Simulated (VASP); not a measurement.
# Cs2RbS2 (Immm) in VASP: single point with PBE

Aim: the single point of Cs2RbS2 with PBE.

Program: VASP 6.6.1. These are calculated values, not measurements. Logs are shortened: lines on timing, memory, paths and dates and some standing lists are left out, and cuts for length are marked.

## (1) The cell of the first run

It takes space group Immm (No. 71, orthorhombic). Conventional cell: a = 3.819 Å, b = 7.690 Å, c = 10.355 Å, α = 90.00°, β = 90.00°, γ = 90.00°. Within 4.0 Å of S (site symmetry m2m) lie 2 Rb at 3.01 Å and 3 S at 3.03 to 3.82 Å and 6 Cs at 3.24 to 3.83 Å. Within 4.0 Å of Rb (site symmetry mmm) lie 4 S at 3.01 Å and 4 Cs at 3.59 Å and 2 Rb at 3.82 Å. Cs (site symmetry mm2) has 6 S at 3.24 to 3.83 Å and 4 Rb at 3.59 to 4.40 Å and 7 Cs at 3.82 to 4.38 Å within 4.5 Å.

## (2) Single point, PBE

File INCAR:

```
SYSTEM = Cs2RbS2
ALGO = Normal
EDIFF = 1E-6
ENCUT = 500
GGA = PE
GGA_COMPAT = .FALSE.
ISIF = 2
ISMEAR = 1
LASPH = .TRUE.
LCHARG = .TRUE.
LELF = .TRUE.
LREAL = .FALSE.
LVHAR = .TRUE.
LWAVE = .FALSE.
NBANDS = 28
NELM = 120
PREC = Accurate
SIGMA = 0.06
```

File KPOINTS:

```
k-points
0
G
  6 6 6
  0 0 0
```

File POSCAR:

```
Cs2RbS2
1.0
    0.0000000000     -0.0000002483      3.8189790000
    5.1776540000     -3.8452081241      1.9094892500
    5.1776540000      3.8452081241     -1.9094892500
S Rb Cs
2 1 2
Direct
    0.8033048527      0.6966951473      0.3033048527
    0.1966951473      0.3033048527      0.6966951473
    0.0000000000      0.0000000000      0.0000000000
    0.5000000000      0.7069163603      0.7069163603
    0.5000000000      0.2930836397      0.2930836397
```

Potentials or basis: VASP PAW PBE potentials, release 64 (S, Rb_sv, Cs_sv).

Launch:

```console
> cat potpaw_PBE.64/S/POTCAR potpaw_PBE.64/Rb_sv/POTCAR potpaw_PBE.64/Cs_sv/POTCAR > POTCAR
> mpirun -np 1 vasp_std > vasp.out
```

OUTCAR:

```text
SYSTEM = Cs2RbS2
   EDIFF = 1E-6
   ENCUT = 500
   GGA = PE
   ISIF = 2
   ISMEAR = 1
   LASPH = .TRUE.
   LREAL = .FALSE.
   NELM = 120
   PREC = Accurate

 ion  position               nearest neighbor table
   1  0.803  0.697  0.303-   3 3.01   3 3.01
   2  0.197  0.303  0.697-   3 3.01   3 3.01
   3  0.000  0.000  0.000-   1 3.01   2 3.01   2 3.01   1 3.01   5 3.59   4 3.59   4 3.59   5 3.59
                             4 4.40   5 4.40   4 4.40   5 4.40
   4  0.500  0.707  0.707-   3 3.59   3 3.59   3 4.40   3 4.40
   5  0.500  0.293  0.293-   3 3.59   3 3.59   3 4.40   3 4.40

  LATTYP: Found a body centered orthorhombic cell.
 ALAT       =     3.8189790000
 B/A-ratio  =     2.0137361321
 C/A-ratio  =     2.7115383457

  Lattice vectors:

 A1 = (  -5.1776540000,   3.8452081241,  -1.9094892500)
 A2 = (  -5.1776540000,  -3.8452081241,   1.9094892500)
 A3 = (   5.1776540000,   3.8452078758,   1.9094897500)

Analysis of symmetry for initial positions (statically):
=====================================================================
 Subroutine PRICEL returns:
 Original cell was already a primitive cell.

 Routine SETGRP: Setting up the symmetry group for a
 body centered orthorhombic supercell.

 Subroutine GETGRP returns: Found  8 space group operations
 (whereof  8 operations were pure point group operations)
 out of a pool of  8 trial point group operations.

The static configuration has the point symmetry D_2h.

Analysis of symmetry for dynamics (positions and initial velocities):
=====================================================================
 Subroutine PRICEL returns:
 Original cell was already a primitive cell.

 Routine SETGRP: Setting up the symmetry group for a
 body centered orthorhombic supercell.

 Subroutine GETGRP returns: Found  8 space group operations
 (whereof  8 operations were pure point group operations)
 out of a pool of  8 trial point group operations.

The dynamic configuration has the point symmetry D_2h.

 Subroutine INISYM returns: Found  8 space group operations
 (whereof  8 operations are pure point group operations),
 and found     1 'primitive' translations

----------------------------------------------------------------------------------------

                                     Primitive cell

  volume of cell :     152.0653

  direct lattice vectors                    reciprocal lattice vectors
     0.000000000 -0.000000248  3.818979000     0.000000000  0.130031960  0.261850100
     5.177654000 -3.845208124  1.909489250     0.096568832 -0.130031977 -0.000000008
     5.177654000  3.845208124 -1.909489250     0.096568832  0.130031977  0.000000008

  length of vectors
     3.818979000  6.726059445  6.726059445     0.292359001  0.161968684  0.161968684

  position of ions in fractional coordinates (direct lattice)
     0.803304853  0.696695147  0.303304853
     0.196695147  0.303304853  0.696695147
     0.000000000  0.000000000  0.000000000
     0.500000000  0.706916360  0.706916360
     0.500000000  0.293083640  0.293083640

  ion indices of the primitive-cell ions
   primitive index   ion index
                 1           1
                 2           2
                 3           3
                 4           4
                 5           5

----------------------------------------------------------------------------------------

 KPOINTS: k-points

Automatic generation of k-mesh.
 Grid dimensions read from file:
 generate k-points for:    6    6    6

 Generating k-lattice:

  Cartesian coordinates                     Fractional coordinates (reciprocal lattice)
     0.000000000  0.021671993  0.043641683     0.166666667 -0.000000000  0.000000000
     0.016094805 -0.021671996 -0.000000001     0.000000000  0.166666667  0.000000000
     0.016094805  0.021671996  0.000000001     0.000000000  0.000000000  0.166666667

  Length of vectors
     0.048726500  0.026994781  0.026994781

  Shift w.r.t. Gamma in fractional coordinates (k-lattice)
     0.000000000  0.000000000  0.000000000

 Subroutine IBZKPT returns following result:
 ===========================================

 Found     46 irreducible k-points:

 Following reciprocal coordinates:
            Coordinates               Weight
  0.000000  0.000000  0.000000      1.000000
  0.166667  0.000000  0.000000      4.000000
  0.333333  0.000000  0.000000      4.000000
  0.500000 -0.000000  0.000000      2.000000
  0.000000  0.166667 -0.000000      4.000000
  0.166667  0.166667 -0.000000      4.000000
[... 16 lines left out ...]
  0.500000  0.166667  0.166667      4.000000
  0.000000  0.333333  0.166667      4.000000
 [... further k-points ...]
   k-points           NKPTS =     46   k-points in BZ     NKDIM =     46   number of bands    NBANDS=     28
   number of dos      NEDOS =    301   number of ions     NIONS =      5
   total plane-waves  NPLWV =  70000
   dimension x,y,z NGX =    28 NGY =   50 NGZ =   50
   dimension x,y,z NGXF=    56 NGYF=  100 NGZF=  100
   ions per type =               2   1   2
   NGX,Y,Z   is equivalent  to a cutoff of  12.19, 12.36, 12.36 a.u.
   NGXF,Y,Z  is equivalent  to a cutoff of  24.38, 24.72, 24.72 a.u.
 SYSTEM =  Cs2RbS2
   PREC   = accura    normal or accurate (medium, high low for compatibility)
   ISTART =      0    job   : 0-new  1-cont  2-samecut
   ICHARG =      2    charge: 1-file 2-atom 10-const
   ISPIN  =      1    spin polarized calculation?
   LNONCOLLINEAR =      F non collinear calculations
   LSORBIT =      F    spin-orbit coupling
   LASPH  =      T    aspherical Exc in radial PAW
   ENCUT  =  500.0 eV  36.75 Ry    6.06 a.u.   6.96 12.26 12.26*2*pi/ulx,y,z
   NELM   =    120;   NELMIN=  2; NELMDL= -5     # of ELM steps
   EDIFF  = 0.1E-05   stopping-criterion for ELM
   LREAL  =      F    real-space projection
   EDIFFG = 0.1E-04   stopping-criterion for IOM
   NSW    =      0    number of steps for IOM
   IBRION =     -1    ionic relax: 0-MD 1-quasi-New 2-CG
   NFREE  =      0    steps in history (QN), initial steepest desc. (CG)
   ISIF   =      2    stress and relaxation
   ISYM   =      2    0-nonsym 1-usesym 2-fastsym
   POTIM  = 0.5000    time-step for ionic-motion
   TEBEG  =    0.0;   TEEND  =   0.0 temperature during run
   PSTRESS=    0.0 pullay stress
   NELECT =      39.0000    total number of electrons
   NUPDOWN=      -1.0000    fix difference up-down
   EMIN   =  10.00;   EMAX   =-10.00  energy-range for DOS
   EFERMI =   0.00;   METHOD = LEGACY
   ISMEAR =     1;   SIGMA  =   0.06  broadening in eV -4-tet -1-fermi 0-gaus
   EFERMI_NEDOS =   21; number of points for ismear=-14 and -15
   IALGO  =     38    algorithm
   IMIX   =      4    mixing-type and parameters
     AMIX     =   0.40;   BMIX     =  1.00
     AMIX_MAG =   1.60;   BMIX_MAG =  1.00
  volume/ion in A,a.u.               =      30.41       205.24
  Fermi-wavevector in a.u.,A,eV,Ry     =   1.040127  1.965555 14.719653  1.081864
  Thomas-Fermi vector in A             =   2.174688
   LORBIT       =      0    0 simple, 1 ext, 2 COOP (PROOUT), +10 PAW based schemes
   GGA     = PE    functional components
   LHFCALC =     F    Hartree Fock is set to
   AEXX    =    0.0000 exact exchange contribution
   IVDW    =     0    specifies the selected vdW correction
   LEPSILON=     F    determine dielectric tensor
   LRPA    =     F    only Hartree local field effects (RPA)
 non-spin polarized calculation
 Methfessel and Paxton  Order N= 1 SIGMA  =   0.06
  energy-cutoff  :      500.00
  volume of cell :      152.07
 maximum number of plane-waves:      3878
   NGX = 13   NGY = 25   NGZ = 25

 number of electron      39.0000000 magnetization

 Free energy of the ion-electron system (eV)
  ---------------------------------------------------
  ext. energy  EPLUGINS =         0.00000000
  ---------------------------------------------------
  free energy    TOTEN  =       -13.46483531 eV

  energy without entropy =      -13.46469120  energy(sigma->0) =      -13.46478727

 E-fermi :   2.8343     XC(G=0):  -8.9095

 val. band max:        2.8337567139   @ k =  -0.3333   0.3333  -0.0000
 cond. band min:       2.8459532329   @ k =  -0.0000  -0.3333   0.3333
 fundamental gap:      0.0121965190
 Fermi energy:         2.8343405605

 k-point     1 :       0.0000    0.0000    0.0000
  band No.  band energies     occupation
      1     -23.9433      2.00000
      2     -18.9031      2.00000
      3     -18.8010      2.00000
      4      -9.0097      2.00000
      5      -8.6989      2.00000
      6      -8.5774      2.00000
[... 20 lines left out ...]
     27       8.4126      0.00000
     28       8.7887      0.00000

 k-point     2 :       0.1667    0.0000    0.0000
  band No.  band energies     occupation
      1     -23.9293      2.00000
      2     -18.8533      2.00000
      3     -18.7696      2.00000
      4      -9.0148      2.00000
      5      -8.6205      2.00000
      6      -8.5407      2.00000
[... 20 lines left out ...]
     27       8.0222      0.00000
     28       8.5458      0.00000

 k-point     3 :       0.3333    0.0000    0.0000
  band No.  band energies     occupation
      1     -23.9011      2.00000
      2     -18.7500      2.00000
      3     -18.7051      2.00000
      4      -8.9899      2.00000
      5      -8.7901      2.00000
      6      -8.4895      2.00000
[... 20 lines left out ...]
     27       8.6326      0.00000
     28       8.8803      0.00000

 k-point     4 :       0.5000   -0.0000    0.0000
  band No.  band energies     occupation
      1     -23.8869      2.00000
      2     -18.6965      2.00000
      3     -18.6720      2.00000
      4      -9.1165      2.00000
      5      -8.7221      2.00000
      6      -8.4822      2.00000
[... 20 lines left out ...]
     27       8.5591      0.00000
     28       9.0611      0.00000

 k-point     5 :       0.0000    0.1667   -0.0000
  band No.  band energies     occupation
      1     -23.9432      2.00000
      2     -18.8976      2.00000
      3     -18.8069      2.00000
      4      -9.1498      2.00000
      5      -8.6351      2.00000
      6      -8.4590      2.00000
[... 20 lines left out ...]
     27       8.6365      0.00000
     28       9.0359      0.00000

 k-point     6 :       0.1667    0.1667   -0.0000
  band No.  band energies     occupation
      1     -23.9293      2.00000
      2     -18.8569      2.00000
      3     -18.7658      2.00000
      4      -8.8658      2.00000
      5      -8.8150      2.00000
      6      -8.5271      2.00000
[... 463 lines left out ...]
      5      -8.8618      2.00000
      6      -8.4397      2.00000
[... 20 lines left out ...]
     27       8.5160      0.00000
     28       9.0628      0.00000

 k-point    22 :       0.3333    0.1667    0.1667
  band No.  band energies     occupation
      1     -23.9010      2.00000
      2     -18.7475      2.00000
      3     -18.7077      2.00000
      4      -9.0341      2.00000
      5      -8.7700      2.00000
      6      -8.4879      2.00000
[... 20 lines left out ...]
     27       8.6126      0.00000
     28       9.1522      0.00000

 k-point    23 :       0.5000    0.1667    0.1667
  band No.  band energies     occupation
      1     -23.8869      2.00000
      2     -18.6954      2.00000
      3     -18.6730      2.00000
      4      -9.1132      2.00000
      5      -8.7786      2.00000
      6      -8.3959      2.00000
[... 20 lines left out ...]
     27       9.1893      0.00000
     28       9.3827      0.00000

 k-point    24 :       0.0000    0.3333    0.1667
  band No.  band energies     occupation
      1     -23.9429      2.00000
      2     -18.8911      2.00000
      3     -18.8136      2.00000
      4      -9.2111      2.00000
      5      -8.7476      2.00000
      6      -8.4024      2.00000
[... 20 lines left out ...]
     27       8.6301      0.00000
     28       8.7624      0.00000

 [... further k-points ...]

------------------------ aborting loop because EDIFF is reached ----------------------------------------

  FORCE on cell =-STRESS in cart. coord.  units (eV):
  Direction    XX          YY          ZZ          XY          YZ          ZX
  --------------------------------------------------------------------------------------
  -------------------------------------------------------------------------------------
  Total        4.6680727      4.7455875     10.0821984      0.0000000     -0.0000003      0.0000000
  in kB       49.1833454     50.0000505    106.2271896      0.0000000     -0.0000037      0.0000000
  external PRESSURE =      68.4701952 kB  Pullay stress =       0.0000000 kB

 VOLUME and BASIS-vectors are now :
 -----------------------------------------------------------------------------
  energy-cutoff  :      500.00
  volume of cell :      152.07
      direct lattice vectors                 reciprocal lattice vectors
     0.000000000 -0.000000248  3.818979000     0.000000000  0.130031960  0.261850100
     5.177654000 -3.845208124  1.909489250     0.096568832 -0.130031977 -0.000000008
     5.177654000  3.845208124 -1.909489250     0.096568832  0.130031977  0.000000008

 POSITION                                       TOTAL-FORCE (eV/Angst)
 -----------------------------------------------------------------------------------
      5.17765     -1.51267      3.81898        -0.000000      0.012692      0.000000
      5.17765      1.51267      0.00000        -0.000000     -0.012692     -0.000000
      0.00000      0.00000      0.00000        -0.000000      0.000000     -0.000000
      7.32034     -0.00000      1.90949        -0.006879      0.000000     -0.000000
      3.03497     -0.00000      1.90949         0.006879      0.000000     -0.000000
 -----------------------------------------------------------------------------------
    total drift:                                0.000000     -0.000000      0.000000

  FREE ENERGIE OF THE ION-ELECTRON SYSTEM (eV)
  ---------------------------------------------------
  free  energy   TOTEN  =       -13.4648353081 eV

  energy  without entropy=      -13.4646911968  energy(sigma->0) =      -13.46478727
```

It took 3.6 min on 1 thread of Intel Xeon 8481C, shared host; peak memory 0.36 GiB.

What came out:

| Quantity | Value |
| --- | --- |
| Free energy | -13.4648 eV |
| Pressure | 6.8 GPa |
| Largest force | 0.013 eV/Å |
| Band gap on the k mesh | zero (an odd number of electrons rules out a gap without spin polarisation) |

Forces in eV/Å, atoms in the order of the input:
```
S    0.000  0.013  0.000
S    0.000 -0.013  0.000
Rb   0.000  0.000  0.000
Cs  -0.007  0.000  0.000
Cs   0.007  0.000  0.000
```

Stress tensor (GPa, compression positive):
```
 4.92  0.00  0.00
 0.00  5.00  0.00
 0.00  0.00 10.62
```

Levels at points of the mesh, in eV from the Fermi level:
```csv
k point,band 17,band 18,band 19,band 20,band 21,band 22
"(0.00, 0.00, 0.00)",-0.71,-0.39,-0.33,0.42,1.82,3.28
"(0.50, 0.00, 0.00)",-1.49,-1.42,-1.23,0.32,3.06,3.15
"(0.00, 0.50, 0.00)",-0.92,-0.62,-0.61,0.03,2.73,2.88
"(0.50, 0.50, 0.00)",-1.49,-1.27,-1.08,-0.36,3.14,3.40
"(0.00, 0.50, 0.50)",-1.54,-0.30,-0.25,0.15,2.38,3.78
```

Caveat: the stress differs along the axes, from 5 to 11 GPa; spin-orbit coupling is left out, which moves the levels of the heavy elements.
